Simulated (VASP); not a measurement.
# Y (P6/mmm) in VASP: further runs

Y is run at these levels: r2SCAN; tasks: single point.

Program: VASP 6.6.1. These are calculated values, not measurements. Logs are shortened: lines on timing, memory, paths and dates and some standing lists are left out, and cuts for length are marked.

## (1) The cell of the first run

The structure is hexagonal, space group P6/mmm (No. 191). The conventional cell has a = 5.529 Å, b = 5.529 Å, c = 3.449 Å, α = 90.00°, β = 90.00°, γ = 120.00°. Within 4.5 Å of Y (site symmetry 6/mmm) lie 14 Y at 3.45 to 3.63 Å. Y (site symmetry -6m2) has 11 Y at 3.19 to 3.63 Å within 4.2 Å.

This isn't the form of Y at room conditions, which is hcp.

## (2) Single point, r2SCAN (30.44 Å³/atom)

The input, POSCAR:

```
Y
1.0
    5.5293271507      0.0000000000      0.0000000000
   -2.7646635753      4.7885377783      0.0000000000
    0.0000000000      0.0000000000      3.4490807497
Y
3
Direct
    0.0000000000      0.0000000000      0.0000000000
    0.3333333333      0.6666666667      0.5000000000
    0.6666666667      0.3333333333      0.5000000000
```

The input, INCAR.step1:

```
SYSTEM = Y
PREC = Accurate
ENCUT = 550
ISMEAR = -1
SIGMA = 0.1
LREAL = .False.
LASPH = .True.
NELM = 120
NBANDS = 24
GGA = PE
ALGO = Normal
EDIFF = 1E-5
LWAVE = .True.
LCHARG = .False.
GGA_COMPAT = .False.
```

The input, INCAR.step2:

```
SYSTEM = Y
PREC = Accurate
ENCUT = 550
EDIFF = 1E-6
ISMEAR = -1
SIGMA = 0.1
LREAL = .False.
LASPH = .True.
NELM = 120
ALGO = Normal
ISIF = 2
LWAVE = .False.
LCHARG = .False.
METAGGA = R2SCAN
LMIXTAU = .True.
NBANDS = 24
ISTART = 1
GGA_COMPAT = .False.
```

The input, KPOINTS:

```
Automatic mesh
0
Gamma
  7 7 10
  0 0 0
```

Potentials or basis: VASP PAW PBE potentials, release 64 (Y_sv).

The run is started by

```
cat potpaw_PBE.64/Y_sv/POTCAR > POTCAR
cp INCAR.step1 INCAR
mpirun -np 1 vasp_std > vasp.out
cp INCAR.step2 INCAR
mpirun -np 1 vasp_std > vasp.out
```

OUTCAR:

```text
SYSTEM = Y
   PREC = Accurate
   ENCUT = 550
   EDIFF = 1E-6
   ISMEAR = -1
   LREAL = .False.
   LASPH = .True.
   NELM = 120
   ISIF = 2
   METAGGA = R2SCAN
   ISTART = 1

 ion  position               nearest neighbor table
   1  0.000  0.000  0.000-   2 3.63   3 3.63   2 3.63   3 3.63   2 3.63   2 3.63   3 3.63   3 3.63
                             3 3.63   3 3.63   2 3.63   2 3.63
   2  0.333  0.667  0.500-   3 3.19   3 3.19   3 3.19   1 3.63   1 3.63   1 3.63   1 3.63   1 3.63
                             1 3.63
   3  0.667  0.333  0.500-   2 3.19   2 3.19   2 3.19   1 3.63   1 3.63   1 3.63   1 3.63   1 3.63
                             1 3.63

  LATTYP: Found a hexagonal cell.
 ALAT       =     5.5293271507
 C/A-ratio  =     0.6237794682

  Lattice vectors:

 A1 = (   5.5293271507,   0.0000000000,   0.0000000000)
 A2 = (  -2.7646635753,   4.7885377783,   0.0000000000)
 A3 = (   0.0000000000,   0.0000000000,   3.4490807497)

Analysis of symmetry for initial positions (statically):
=====================================================================
 Subroutine PRICEL returns:
 Original cell was already a primitive cell.

 Routine SETGRP: Setting up the symmetry group for a
 hexagonal supercell.

 Subroutine GETGRP returns: Found 24 space group operations
 (whereof 24 operations were pure point group operations)
 out of a pool of 24 trial point group operations.

The static configuration has the point symmetry D_6h.

Analysis of symmetry for dynamics (positions and initial velocities):
=====================================================================
 Subroutine PRICEL returns:
 Original cell was already a primitive cell.

 Routine SETGRP: Setting up the symmetry group for a
 hexagonal supercell.

 Subroutine GETGRP returns: Found 24 space group operations
 (whereof 24 operations were pure point group operations)
 out of a pool of 24 trial point group operations.

The dynamic configuration has the point symmetry D_6h.

 Subroutine INISYM returns: Found 24 space group operations
 (whereof 24 operations are pure point group operations),
 and found     1 'primitive' translations

----------------------------------------------------------------------------------------
[... 88 lines left out ...]
   ICHARG =      0    charge: 1-file 2-atom 10-const
   ISPIN  =      1    spin polarized calculation?
   LNONCOLLINEAR =      F non collinear calculations
   LSORBIT =      F    spin-orbit coupling
   LASPH  =      T    aspherical Exc in radial PAW
   ENCUT  =  550.0 eV  40.42 Ry    6.36 a.u.  10.57 10.57  6.60*2*pi/ulx,y,z
   NELM   =    120;   NELMIN=  2; NELMDL=  0     # of ELM steps
   EDIFF  = 0.1E-05   stopping-criterion for ELM
   LREAL  =      F    real-space projection
   EDIFFG = 0.1E-04   stopping-criterion for IOM
   NSW    =      0    number of steps for IOM
   IBRION =     -1    ionic relax: 0-MD 1-quasi-New 2-CG
   NFREE  =      0    steps in history (QN), initial steepest desc. (CG)
   ISIF   =      2    stress and relaxation
   ISYM   =      2    0-nonsym 1-usesym 2-fastsym
   POTIM  = 0.5000    time-step for ionic-motion
   TEBEG  =    0.0;   TEEND  =   0.0 temperature during run
   PSTRESS=    0.0 pullay stress
   NELECT =      33.0000    total number of electrons
   NUPDOWN=      -1.0000    fix difference up-down
   EMIN   =  10.00;   EMAX   =-10.00  energy-range for DOS
   EFERMI =   0.00;   METHOD = LEGACY
   ISMEAR =    -1;   SIGMA  =   0.10  broadening in eV -4-tet -1-fermi 0-gaus
   EFERMI_NEDOS =   21; number of points for ismear=-14 and -15
   IALGO  =     38    algorithm
   IMIX   =      4    mixing-type and parameters
     AMIX     =   0.40;   BMIX     =  1.00
     AMIX_MAG =   1.60;   BMIX_MAG =  1.00
  volume/ion in A,a.u.               =      30.44       205.43
  Fermi-wavevector in a.u.,A,eV,Ry     =   1.166057  2.203529 18.499706  1.359690
  Thomas-Fermi vector in A             =   2.302575
   LORBIT       =      0    0 simple, 1 ext, 2 COOP (PROOUT), +10 PAW based schemes
   METAGGA = R2SCAN    functional components
   LHFCALC =     F    Hartree Fock is set to
   AEXX    =    0.0000 exact exchange contribution
   IVDW    =     0    specifies the selected vdW correction
   LEPSILON=     F    determine dielectric tensor
   LRPA    =     F    only Hartree local field effects (RPA)
 non-spin polarized calculation
  energy-cutoff  :      550.00
  volume of cell :       91.32
 maximum number of plane-waves:      2713
   NGX = 21   NGY = 21   NGZ = 13

 number of electron      33.0000000 magnetization

 Free energy of the ion-electron system (eV)
  ---------------------------------------------------
  ext. energy  EPLUGINS =         0.00000000
  ---------------------------------------------------
  free energy    TOTEN  =       -60.66456030 eV

  energy without entropy =      -60.49664050  energy(sigma->0) =      -60.58060040

 E-fermi :   3.3626     XC(G=0): -10.3893

 val. band max:        3.3596433058   @ k =   0.2857   0.0000   0.2000
 cond. band min:       3.3780602068   @ k =   0.1429   0.1429   0.3000
 fundamental gap:      0.0184169010
 Fermi energy:         3.3626136921

 k-point     1 :       0.0000    0.0000    0.0000
  band No.  band energies     occupation
      1     -40.6738      2.00000
      2     -40.5310      2.00000
      3     -40.4332      2.00000
      4     -20.2863      2.00000
      5     -20.2863      2.00000
      6     -19.9735      2.00000
[... 637 lines left out ...]
     23       5.9446      0.00000
     24       7.2580      0.00000

 [... further k-points ...]

------------------------ aborting loop because EDIFF is reached ----------------------------------------

  FORCE on cell =-STRESS in cart. coord.  units (eV):
  Direction    XX          YY          ZZ          XY          YZ          ZX
  --------------------------------------------------------------------------------------
  -------------------------------------------------------------------------------------
  Total        2.2141194      2.2141194      2.0580910      0.0000000      0.0000000     -0.0000000
  in kB       38.8448153     38.8448153     36.1074303      0.0000000      0.0000000     -0.0000000
  external PRESSURE =      37.9323536 kB  Pullay stress =       0.0000000 kB

 VOLUME and BASIS-vectors are now :
 -----------------------------------------------------------------------------
  energy-cutoff  :      550.00
  volume of cell :       91.32
      direct lattice vectors                 reciprocal lattice vectors
     5.529327151  0.000000000  0.000000000     0.180853831  0.104416008  0.000000000
    -2.764663575  4.788537778  0.000000000     0.000000000  0.208832016  0.000000000
     0.000000000  0.000000000  3.449080750     0.000000000  0.000000000  0.289932325

 POSITION                                       TOTAL-FORCE (eV/Angst)
 -----------------------------------------------------------------------------------
      0.00000      0.00000      0.00000         0.000000      0.000000      0.000000
     -0.00000      3.19236      1.72454         0.000000     -0.000000      0.000000
      2.76466      1.59618      1.72454        -0.000000      0.000000      0.000000
 -----------------------------------------------------------------------------------
    total drift:                               -0.000000      0.000000     -0.000000

  FREE ENERGIE OF THE ION-ELECTRON SYSTEM (eV)
  ---------------------------------------------------
  free  energy   TOTEN  =       -60.6645603033 eV

  energy  without entropy=      -60.4966404963  energy(sigma->0) =      -60.58060040
```

OUTCAR.step1:

```text
SYSTEM = Y
   PREC = Accurate
   ENCUT = 550
   ISMEAR = -1
   LREAL = .False.
   LASPH = .True.
[... 875 lines left out ...]
      0.00000      0.00000      0.00000         0.000000      0.000000     -0.000000
     -0.00000      3.19236      1.72454         0.000000      0.000000     -0.000000
      2.76466      1.59618      1.72454        -0.000000      0.000000      0.000000
 -----------------------------------------------------------------------------------
    total drift:                               -0.000000      0.000000     -0.000000

  FREE ENERGIE OF THE ION-ELECTRON SYSTEM (eV)
  ---------------------------------------------------
  free  energy   TOTEN  =       -19.1541980361 eV

  energy  without entropy=      -18.9767675475  energy(sigma->0) =      -19.06548279
```

Wall time 9 min (1 thread of Oxide Virtual Turin-like, shared host); peak memory 0.26 GiB.

What came out:

| Property | Result |
| --- | --- |
| Free energy | -60.6646 eV |
| Pressure | 3.8 GPa |
| Band gap on the k mesh | zero (an odd number of electrons rules out a gap without spin polarisation) |

Levels at points of the mesh, in eV from the Fermi level:
| k point | band 15 | band 16 | band 17 | band 18 | band 19 | band 20 |
| --- | --- | --- | --- | --- | --- | --- |
| (0.00, 0.00, 0.00) | 0.03 | 0.03 | 0.18 | 0.18 | 0.77 | 2.18 |
| (0.00, 0.00, 0.50) | -1.28 | -1.15 | -0.77 | -0.77 | 1.91 | 1.91 |

Caveat: the cell stands under pressure; the PAW data sets were made with another functional, which shifts forces and pressure a little.

## (3) Single point, r2SCAN (31.76 Å³/atom)

This run uses another cell than the first one, of 31.76 Å³/atom.

The input, POSCAR:

```
Y
1.0
    5.6083282120      0.0000000000      0.0000000000
   -2.8041641060      4.8569547044      0.0000000000
    0.0000000000      0.0000000000      3.4983599897
Y
3
Direct
    0.0000000000      0.0000000000      0.0000000000
    0.3333333333      0.6666666667      0.5000000000
    0.6666666667      0.3333333333      0.5000000000
```

The input, INCAR.step1:

```
SYSTEM = Y
PREC = Accurate ; ENCUT = 550
ISMEAR = -1 ; SIGMA = 0.1
LREAL = .FALSE. ; LASPH = .TRUE.
NELM = 120 ; NBANDS = 24
GGA = PE ; ALGO = Normal
EDIFF = 1E-5 ; LWAVE = .TRUE.
LCHARG = .FALSE. ; GGA_COMPAT = .FALSE.
```

The input, INCAR.step2:

```
SYSTEM = Y
PREC = Accurate ; ENCUT = 550
EDIFF = 1E-6 ; ISMEAR = -1
SIGMA = 0.1 ; LREAL = .FALSE.
LASPH = .TRUE. ; NELM = 120
ALGO = Normal ; ISIF = 2
LWAVE = .FALSE. ; LCHARG = .FALSE.
METAGGA = R2SCAN ; LMIXTAU = .TRUE.
NBANDS = 24 ; ISTART = 1
GGA_COMPAT = .FALSE.
```

The input, KPOINTS:

```
Automatic mesh
0
G
  7 7 10
  0 0 0
```

Potentials or basis: VASP PAW PBE potentials, release 64 (Y_sv).

The run is started by

```
cat potpaw_PBE.64/Y_sv/POTCAR > POTCAR
cp INCAR.step1 INCAR
mpirun -np 1 vasp_std > vasp.out
cp INCAR.step2 INCAR
mpirun -np 1 vasp_std > vasp.out
```

Wall time 14 min (1 thread of Oxide Virtual Turin-like, shared host); peak memory 0.3 GiB.

The run converged. Its results:

| Quantity | Value |
| --- | --- |
| Free energy | -60.7336 eV |
| Pressure | 1.8 GPa |
| Band gap on the k mesh | zero (an odd number of electrons rules out a gap without spin polarisation) |

Levels at points of the mesh, in eV from the Fermi level:
| k point | band 14 | band 15 | band 16 | band 17 | band 18 | band 19 | band 20 | band 21 |
| --- | --- | --- | --- | --- | --- | --- | --- | --- |
| (0.00, 0.00, 0.00) | -0.95 | 0.00 | 0.00 | 0.14 | 0.14 | 0.73 | 2.12 | 2.75 |
| (0.00, 0.00, 0.50) | -1.21 | -1.17 | -1.17 | -0.71 | -0.71 | 1.85 | 1.85 | 2.44 |

Caveat: the PAW data sets were made with another functional, which shifts forces and pressure a little.

## (4) Single point, r2SCAN (33.09 Å³/atom)

This run uses another cell than the first one, of 33.09 Å³/atom.

The input, POSCAR:

```
Y
1.0
    5.6851641738      0.0000000000      0.0000000000
   -2.8425820869      4.9234965992      0.0000000000
    0.0000000000      0.0000000000      3.5462886851
Y
3
Direct
    0.0000000000      0.0000000000      0.0000000000
    0.3333333333      0.6666666667      0.5000000000
    0.6666666667      0.3333333333      0.5000000000
```

The input, INCAR.step1:

```
SYSTEM = Y
  PREC = Accurate
  ENCUT = 550
  ISMEAR = -1
  SIGMA = 0.1
  LREAL = .False.
  LASPH = .True.
  NELM = 120
  NBANDS = 24
  GGA = PE
  ALGO = Normal
  EDIFF = 1E-5
  LWAVE = .True.
  LCHARG = .False.
  GGA_COMPAT = .False.
```

The input, INCAR.step2:

```
SYSTEM = Y
  PREC = Accurate
  ENCUT = 550
  EDIFF = 1E-6
  ISMEAR = -1
  SIGMA = 0.1
  LREAL = .False.
  LASPH = .True.
  NELM = 120
  ALGO = Normal
  ISIF = 2
  LWAVE = .False.
  LCHARG = .False.
  METAGGA = R2SCAN
  LMIXTAU = .True.
  NBANDS = 24
  ISTART = 1
  GGA_COMPAT = .False.
```

The input, KPOINTS:

```
Automatic mesh
0
Gamma
  7 7 10
  0 0 0
```

Potentials or basis: VASP PAW PBE potentials, release 64 (Y_sv).

The run is started by

```
cat potpaw_PBE.64/Y_sv/POTCAR > POTCAR
cp INCAR.step1 INCAR
mpirun -np 1 vasp_std > vasp.out
cp INCAR.step2 INCAR
mpirun -np 1 vasp_std > vasp.out
```

OUTCAR:

```text
SYSTEM = Y
   PREC = Accurate
   ENCUT = 550
   EDIFF = 1E-6
   ISMEAR = -1
   LREAL = .False.
   LASPH = .True.
   NELM = 120
   ISIF = 2
   METAGGA = R2SCAN
   ISTART = 1

 ion  position               nearest neighbor table
   1  0.000  0.000  0.000-   2 3.73   3 3.73   2 3.73   3 3.73   3 3.73   3 3.73   2 3.73   2 3.73
                             3 3.73   3 3.73   2 3.73   2 3.73
   2  0.333  0.667  0.500-   3 3.28   3 3.28   3 3.28   1 3.73   1 3.73   1 3.73   1 3.73   1 3.73
                             1 3.73
[... 849 lines left out ...]
  Direction    XX          YY          ZZ          XY          YZ          ZX
  --------------------------------------------------------------------------------------
  -------------------------------------------------------------------------------------
  Total        0.0352163      0.0352163      0.0651894      0.0000000      0.0000000      0.0000000
  in kB        0.5684126      0.5684126      1.0521957      0.0000000      0.0000000      0.0000000
  external PRESSURE =       0.7296737 kB  Pullay stress =       0.0000000 kB

 VOLUME and BASIS-vectors are now :
 -----------------------------------------------------------------------------
  energy-cutoff  :      550.00
  volume of cell :       99.26
      direct lattice vectors                 reciprocal lattice vectors
     5.685164174  0.000000000  0.000000000     0.175896416  0.101553843  0.000000000
    -2.842582087  4.923496599  0.000000000     0.000000000  0.203107686  0.000000000
     0.000000000  0.000000000  3.546288685     0.000000000  0.000000000  0.281984939

 POSITION                                       TOTAL-FORCE (eV/Angst)
 -----------------------------------------------------------------------------------
      0.00000      0.00000      0.00000        -0.000000      0.000000      0.000000
     -0.00000      3.28233      1.77314         0.000000     -0.000000      0.000000
      2.84258      1.64117      1.77314        -0.000000      0.000000      0.000000
 -----------------------------------------------------------------------------------
    total drift:                               -0.000000      0.000000     -0.000000

  FREE ENERGIE OF THE ION-ELECTRON SYSTEM (eV)
  ---------------------------------------------------
  free  energy   TOTEN  =       -60.7565939613 eV

  energy  without entropy=      -60.5772655808  energy(sigma->0) =      -60.66692977
```

OUTCAR.step1:

```text
SYSTEM = Y
   PREC = Accurate
   ENCUT = 550
   ISMEAR = -1
   LREAL = .False.
   LASPH = .True.
[... 876 lines left out ...]
      0.00000      0.00000      0.00000         0.000000      0.000000      0.000000
     -0.00000      3.28233      1.77314         0.000000     -0.000000      0.000000
      2.84258      1.64117      1.77314        -0.000000      0.000000      0.000000
 -----------------------------------------------------------------------------------
    total drift:                               -0.000000      0.000000     -0.000000

  FREE ENERGIE OF THE ION-ELECTRON SYSTEM (eV)
  ---------------------------------------------------
  free  energy   TOTEN  =       -19.2010039110 eV

  energy  without entropy=      -19.0082231991  energy(sigma->0) =      -19.10461356
```

It took 17 min on 1 thread of Oxide Virtual Turin-like, shared host; peak memory 0.29 GiB.

What came out:

| Item | Value |
| --- | --- |
| Free energy | -60.7566 eV |
| Pressure | 0.1 GPa |
| Band gap on the k mesh | zero (an odd number of electrons rules out a gap without spin polarisation) |

Levels at points of the mesh, in eV from the Fermi level:
```
           k point  band 13  band 14  band 15  band 16  band 17  band 18  band 19  band 20  band 21  band 22
(0.00, 0.00, 0.00)    -4.83    -0.88    -0.03    -0.03     0.10     0.10     0.69     2.05     2.67     2.67
(0.00, 0.00, 0.50)    -1.79    -1.26    -1.07    -1.07    -0.65    -0.65     1.80     1.80     2.33     2.33
```

Caveat: the PAW data sets were made with another functional, which shifts forces and pressure a little.

(Continued in part 2 of 2.)

The gap in the log of VASP goes by the Fermi energy; the results here count the filled bands.